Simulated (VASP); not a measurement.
**NdBi2S3: single point with PBE**

The system is NdBi2S3.

```
Nd Bi S
1.0
     2.82290   -2.82365   -5.78008
     2.82261   -2.82166    5.77964
    -5.62823   -5.62836   -0.00116
Nd Bi S
2 4 6
Direct
  0.85291 0.14697 0.00008
  0.34809 0.65194 0.49999
  0.38268 0.08514 0.72980
  0.91495 0.61725 0.27015
  0.91498 0.61739 0.72986
  0.38283 0.08515 0.27015
  0.62170 0.87862 0.75085
  0.12150 0.37824 0.24911
  0.12148 0.37839 0.75099
  0.62163 0.87837 0.24906
  0.09627 0.90362 0.00000
  0.59843 0.40148 0.49996
```

- Program: VASP 6.6.1
- Task: single point
- Functional: PBE
- Potentials or basis: VASP PAW PBE potentials, release 64 (Nd_3, Bi_d, S), 4f in core
- Cutoff: 500 eV
- k mesh: 4 × 4 × 4
- Occupations: gaussian, width 0.2 eV
- Spin: no spin polarisation
- Dipole correction: no
- Further INCAR settings: ALGO = Normal; EDIFF = 1e-06; NBANDS = 71

```json
{
 "Pressure": "0.0 GPa",
 "Largest force": "0.027 eV/Å",
 "Band gap on the k mesh": "0.12 eV (least direct gap 0.48 eV)"
}
```

Forces in eV/Å, atoms in the order of the input:
```
Nd   0.002  0.000  0.010
Nd  -0.002  0.001 -0.026
Bi  -0.018 -0.013 -0.001
Bi   0.017  0.012 -0.002
Bi  -0.012 -0.017 -0.001
Bi   0.012  0.018 -0.001
S    0.000 -0.004  0.008
S   -0.001  0.004  0.008
S   -0.004  0.001  0.008
S    0.005 -0.001  0.008
S    0.001  0.000 -0.006
S    0.000 -0.001 -0.003
```

Levels at points of the mesh, in eV from the valence-band top:
| k point | band 57 | band 58 | band 59 | band 60 | band 61 | band 62 |
| --- | --- | --- | --- | --- | --- | --- |
| (0.00, 0.00, 0.00) | -0.99 | -0.04 | 0.00 | 0.48 | 1.19 | 1.35 |
| (0.50, 0.00, 0.00) | -1.19 | -1.08 | -0.01 | 0.84 | 1.75 | 2.14 |
| (0.00, 0.50, 0.00) | -1.20 | -1.08 | -0.01 | 0.84 | 1.75 | 2.14 |
| (0.50, 0.50, 0.00) | -0.99 | -0.55 | -0.40 | 0.53 | 1.20 | 1.24 |
| (0.00, 0.00, 0.50) | -1.26 | -0.76 | -0.15 | 1.12 | 1.38 | 1.40 |
| (0.50, 0.00, 0.50) | -1.12 | -0.95 | -0.85 | 0.12 | 0.96 | 0.98 |
| (0.00, 0.50, 0.50) | -1.12 | -0.96 | -0.85 | 0.12 | 0.96 | 0.98 |
| (0.50, 0.50, 0.50) | -1.09 | -1.04 | -0.10 | 0.58 | 0.72 | 1.13 |

It took 22 min on 1 thread of Intel(R) Xeon(R) Platinum 8259CL CPU @ 2.50GHz (Skylake/Cascade Lake) (shared host), peak memory 0.89 GiB.

Caveat: spin-orbit coupling is left out, which moves the levels of the heavy elements; the 4f electrons are frozen in the core, so they carry no moment and show no levels. Spin polarisation is off, so any magnetic state and its effect on volume and gap are missing.
